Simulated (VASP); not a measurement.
# SiC in VASP: single point with PBE+D3(BJ)

Aim: the single point of SiC with PBE+D3(BJ).

Program: VASP 6.6.1. These are calculated values, not measurements. Logs are shortened: lines on timing, memory, paths and dates and some standing lists are left out, and cuts for length are marked.

**1. The cell of the first run**

The cell holds a slab with vacuum, 2 atoms: a = 3.091 Å, b = 3.091 Å, c = 22.005 Å, α = 90.00°, β = 90.00°, γ = 120.00°.

**2. Single point, PBE+D3(BJ)**

File INCAR:

```
SYSTEM = SiC
PREC = Accurate
ENCUT = 520
EDIFF = 1E-6
ISMEAR = 0
SIGMA = 0.04
LREAL = .False.
LASPH = .True.
NELM = 120
ALGO = Normal
ISIF = 2
LWAVE = .False.
LCHARG = .False.
LDIPOL = .True.
IDIPOL = 3
DIPOL = 0.5 0.5 0.667
GGA = PE
IVDW = 12
NBANDS = 11
GGA_COMPAT = .False.
NELMDL = -8
```

File KPOINTS:

```
Automatic mesh
0
Gamma
  12 12 1
  0 0 0
```

File POSCAR:

```
SiC
1.0
    3.0912746496      0.0000000000      0.0000000000
   -1.5456373248      2.6771223766      0.0000000000
    0.0000000000      0.0000000000     22.0049972221
Si C
1 1
Direct
    1.0000000000      0.0000000000      0.6637216562
    0.3333333333      0.6666666667      0.6705332300
```

Potentials or basis: VASP PAW PBE potentials, release 64 (Si, C).

Run with:

```bash
cat potpaw_PBE.64/Si/POTCAR potpaw_PBE.64/C/POTCAR > POTCAR
mpirun -np 1 vasp_std > vasp.out
```

OUTCAR:

```text
SYSTEM = SiC
   PREC = Accurate
   ENCUT = 520
   EDIFF = 1E-6
   ISMEAR = 0
   LREAL = .False.
   LASPH = .True.
   NELM = 120
   ISIF = 2
   GGA = PE
   IVDW = 12
   NELMDL = -8
 IVDW          = 12

 ion  position               nearest neighbor table
   1  0.000  0.000  0.664-   2 1.79   2 1.79   2 1.79
   2  0.333  0.667  0.671-   1 1.79   1 1.79   1 1.79

  LATTYP: Found a hexagonal cell.
 ALAT       =     3.0912746496
 C/A-ratio  =     7.1184219186

  Lattice vectors:

 A1 = (   3.0912746496,   0.0000000000,   0.0000000000)
 A2 = (  -1.5456373248,   2.6771223766,   0.0000000000)
 A3 = (   0.0000000000,   0.0000000000,  22.0049972221)

Analysis of symmetry for initial positions (statically):
=====================================================================
 Subroutine PRICEL returns:
 Original cell was already a primitive cell.

 Routine SETGRP: Setting up the symmetry group for a
 hexagonal supercell.

 Subroutine GETGRP returns: Found  6 space group operations
 (whereof  6 operations were pure point group operations)
 out of a pool of 24 trial point group operations.

The static configuration has the point symmetry C_3v.

Analysis of symmetry for dynamics (positions and initial velocities):
=====================================================================
 Subroutine PRICEL returns:
 Original cell was already a primitive cell.

 Routine SETGRP: Setting up the symmetry group for a
 hexagonal supercell.

 Subroutine GETGRP returns: Found  6 space group operations
 (whereof  6 operations were pure point group operations)
 out of a pool of 24 trial point group operations.

The dynamic configuration has the point symmetry C_3v.

 Subroutine INISYM returns: Found  6 space group operations
 (whereof  6 operations are pure point group operations),
 and found     1 'primitive' translations

----------------------------------------------------------------------------------------

                                     Primitive cell

  volume of cell :     182.1072

  direct lattice vectors                    reciprocal lattice vectors
     3.091274650  0.000000000  0.000000000     0.323491153  0.186767704  0.000000000
    -1.545637325  2.677122377  0.000000000     0.000000000  0.373535408  0.000000000
     0.000000000  0.000000000 22.004997222     0.000000000  0.000000000  0.045444223

  length of vectors
     3.091274650  3.091274650 22.004997222     0.373535408  0.373535408  0.045444223

  position of ions in fractional coordinates (direct lattice)
     0.000000000  0.000000000  0.663721656
     0.333333333  0.666666667  0.670533230

  ion indices of the primitive-cell ions
   primitive index   ion index
                 1           1
                 2           2

----------------------------------------------------------------------------------------

 KPOINTS: Automatic mesh

Automatic generation of k-mesh.
 Grid dimensions read from file:
 generate k-points for:   12   12    1

 Generating k-lattice:

  Cartesian coordinates                     Fractional coordinates (reciprocal lattice)
     0.026957596  0.015563975  0.000000000     0.083333333  0.000000000  0.000000000
     0.000000000  0.031127951  0.000000000     0.000000000  0.083333333  0.000000000
     0.000000000  0.000000000  0.045444223     0.000000000  0.000000000  1.000000000

  Length of vectors
     0.031127951  0.031127951  0.045444223

  Shift w.r.t. Gamma in fractional coordinates (k-lattice)
     0.000000000  0.000000000  0.000000000

 Subroutine IBZKPT returns following result:
 ===========================================

 Found     19 irreducible k-points:

 Following reciprocal coordinates:
            Coordinates               Weight
  0.000000  0.000000  0.000000      1.000000
  0.083333  0.000000  0.000000      6.000000
  0.166667  0.000000  0.000000      6.000000
  0.250000  0.000000  0.000000      6.000000
  0.333333  0.000000  0.000000      6.000000
  0.416667  0.000000  0.000000      6.000000
[... 11 lines left out ...]
  0.333333  0.250000  0.000000     12.000000
  0.333333  0.333333  0.000000      2.000000
   k-points           NKPTS =     19   k-points in BZ     NKDIM =     19   number of bands    NBANDS=     11
   number of dos      NEDOS =    301   number of ions     NIONS =      2
   total plane-waves  NPLWV =  96768
   dimension x,y,z NGX =    24 NGY =   24 NGZ =  168
   dimension x,y,z NGXF=    48 NGYF=   48 NGZF=  336
   ions per type =               1   1
   NGX,Y,Z   is equivalent  to a cutoff of  12.91, 12.91, 12.69 a.u.
   NGXF,Y,Z  is equivalent  to a cutoff of  25.81, 25.81, 25.38 a.u.
 SYSTEM =  SiC
   PREC   = accura    normal or accurate (medium, high low for compatibility)
   ISTART =      0    job   : 0-new  1-cont  2-samecut
   ICHARG =      2    charge: 1-file 2-atom 10-const
   ISPIN  =      1    spin polarized calculation?
   LNONCOLLINEAR =      F non collinear calculations
   LSORBIT =      F    spin-orbit coupling
   LASPH  =      T    aspherical Exc in radial PAW
   ENCUT  =  520.0 eV  38.22 Ry    6.18 a.u.   5.75  5.75 40.91*2*pi/ulx,y,z
   NELM   =    120;   NELMIN=  2; NELMDL= -8     # of ELM steps
   EDIFF  = 0.1E-05   stopping-criterion for ELM
   LREAL  =      F    real-space projection
   EDIFFG = 0.1E-04   stopping-criterion for IOM
   NSW    =      0    number of steps for IOM
   IBRION =     -1    ionic relax: 0-MD 1-quasi-New 2-CG
   NFREE  =      0    steps in history (QN), initial steepest desc. (CG)
   ISIF   =      2    stress and relaxation
   ISYM   =      2    0-nonsym 1-usesym 2-fastsym
   POTIM  = 0.5000    time-step for ionic-motion
   TEBEG  =    0.0;   TEEND  =   0.0 temperature during run
   PSTRESS=    0.0 pullay stress
   NELECT =       8.0000    total number of electrons
   NUPDOWN=      -1.0000    fix difference up-down
   EMIN   =  10.00;   EMAX   =-10.00  energy-range for DOS
   EFERMI =   0.00;   METHOD = LEGACY
   ISMEAR =     0;   SIGMA  =   0.04  broadening in eV -4-tet -1-fermi 0-gaus
   EFERMI_NEDOS =   21; number of points for ismear=-14 and -15
   IALGO  =     38    algorithm
   IMIX   =      4    mixing-type and parameters
     AMIX     =   0.40;   BMIX     =  1.00
     AMIX_MAG =   1.60;   BMIX_MAG =  1.00
  volume/ion in A,a.u.               =      91.05       614.46
  Fermi-wavevector in a.u.,A,eV,Ry     =   0.577647  1.091594  4.539937  0.333676
  Thomas-Fermi vector in A             =   1.620635
   LORBIT       =      0    0 simple, 1 ext, 2 COOP (PROOUT), +10 PAW based schemes
   GGA     = PE    functional components
   LHFCALC =     F    Hartree Fock is set to
   AEXX    =    0.0000 exact exchange contribution
   IVDW    =    12    specifies the selected vdW correction
   LEPSILON=     F    determine dielectric tensor
   LRPA    =     F    only Hartree local field effects (RPA)
 non-spin polarized calculation
 Gauss-broadening in eV      SIGMA  =   0.04
  energy-cutoff  :      520.00
  volume of cell :      182.11
 maximum number of plane-waves:      4924
 NGX is ok and might be reduce to    24
   NGX = 11   NGY = 11   NGZ = 81

 dipolmoment           0.000000      0.000000     -0.000000 electrons x Angstroem

 number of electron       8.0000000 magnetization

 dipolmoment           0.000000      0.000000      0.033762 electrons x Angstroem

 Free energy of the ion-electron system (eV)
  ---------------------------------------------------
  ext. energy  EPLUGINS =         0.00000000
  ---------------------------------------------------
  free energy    TOTEN  =       -13.99065714 eV

  energy without entropy =      -13.99065714  energy(sigma->0) =      -13.99065714

 E-fermi :  -3.3060     XC(G=0):  -1.9945

 val. band max:       -3.5417317278   @ k =   0.3333   0.3333   0.0000
 cond. band min:      -1.1596248242   @ k =   0.5000   0.0000   0.0000
 fundamental gap:      2.3821069036
 Fermi energy:        -3.3060445158

 k-point     1 :       0.0000    0.0000    0.0000
  band No.  band energies     occupation
      1     -17.2256      2.00000
      2      -7.3400      2.00000
      3      -4.8011      2.00000
      4      -4.8011      2.00000
      5      -0.6715      0.00000
      6       1.1439      0.00000
      7       1.5181      0.00000
      8       2.1156      0.00000
      9       2.4027      0.00000
     10       3.3544      0.00000
     11       3.9667      0.00000

 k-point     2 :       0.0833    0.0000    0.0000
  band No.  band energies     occupation
      1     -17.1110      2.00000
      2      -7.2203      2.00000
      3      -5.3077      2.00000
      4      -4.9377      2.00000
      5      -0.4924      0.00000
      6       1.2949      0.00000
      7       1.6564      0.00000
      8       2.2698      0.00000
      9       2.5409      0.00000
     10       3.4480      0.00000
     11       3.8328      0.00000

 k-point     3 :       0.1667    0.0000    0.0000
  band No.  band energies     occupation
      1     -16.7711      2.00000
      2      -6.8698      2.00000
      3      -6.5134      2.00000
      4      -5.2757      2.00000
      5      -0.0841      0.00000
      6       1.7045      0.00000
      7       2.0551      0.00000
      8       2.4840      0.00000
      9       2.8748      0.00000
     10       3.1955      0.00000
     11       3.9693      0.00000
[... 197 lines left out ...]
 k-point    18 :       0.3333    0.2500    0.0000
  band No.  band energies     occupation
      1     -13.9082      2.00000
      2     -10.7717      2.00000
      3      -8.6691      2.00000
      4      -3.8158      2.00000
      5      -0.9545      0.00000
      6       3.1520      0.00000
      7       3.7073      0.00000
      8       5.1049      0.00000
      9       6.2183      0.00000
     10       6.8610      0.00000
     11       7.0267      0.00000

 k-point    19 :       0.3333    0.3333    0.0000
  band No.  band energies     occupation
      1     -13.6773      2.00000
      2     -10.7624      2.00000
      3      -9.1575      2.00000
      4      -3.5417      2.00000
      5      -1.1272      0.00000
      6       3.0821      0.00000
      7       3.9232      0.00000
      8       5.5632      0.00000
      9       6.6631      0.00000
     10       7.8340      0.00000
     11       7.8443      0.00000

------------------------ aborting loop because EDIFF is reached ----------------------------------------

 vacuum level on the upper side and lower side of the slab       (xc-potential included)         0.352        -0.369

 Edisp (eV)   -0.24402

 E8    (eV) :    -0.0968

  FORCE on cell =-STRESS in cart. coord.  units (eV):
  Direction    XX          YY          ZZ          XY          YZ          ZX
  --------------------------------------------------------------------------------------
  -------------------------------------------------------------------------------------
  Total      -0.10499    -0.10499    -0.13167     0.00000     0.00000     0.00000
  in kB      -0.92367    -0.92367    -1.15846     0.00000     0.00000     0.00000
  external pressure =       -1.00 kB  Pullay stress =        0.00 kB

 VOLUME and BASIS-vectors are now :
 -----------------------------------------------------------------------------
  energy-cutoff  :      520.00
  volume of cell :      182.11
      direct lattice vectors                 reciprocal lattice vectors
     3.091274650  0.000000000  0.000000000     0.323491153  0.186767704  0.000000000
    -1.545637325  2.677122377  0.000000000     0.000000000  0.373535408  0.000000000
     0.000000000  0.000000000 22.004997222     0.000000000  0.000000000  0.045444223

 POSITION                                       TOTAL-FORCE (eV/Angst)
 -----------------------------------------------------------------------------------
      0.00000      0.00000     14.60519        -0.000000      0.000000      0.836902
     -0.00000      1.78475     14.75508         0.000000      0.000000     -0.836902
 -----------------------------------------------------------------------------------
    total drift:                               -0.000000      0.000000      0.000009

  FREE ENERGIE OF THE ION-ELECTRON SYSTEM (eV)
  ---------------------------------------------------
  free  energy   TOTEN  =       -14.2346789572 eV

  energy  without entropy=      -14.2346789572  energy(sigma->0) =      -14.23467896

 vacuum level on the upper side and lower side of the slab         1.862         1.123
```

Run time: 68 s. Hardware: 1 thread of Intel Xeon Platinum 8488C (Sapphire Rapids), shared host; peak memory 0.3 GiB.

Results:

* Free energy: -14.2347 eV
* Largest force: 0.837 eV/Å
* Band gap on the k mesh: 2.38 eV (least direct gap 2.41 eV)
* Dispersion energy per atom: -0.122 eV

Forces on the atoms (eV/Å):
```
Si   0.000  0.000  0.837
C    0.000  0.000 -0.837
```
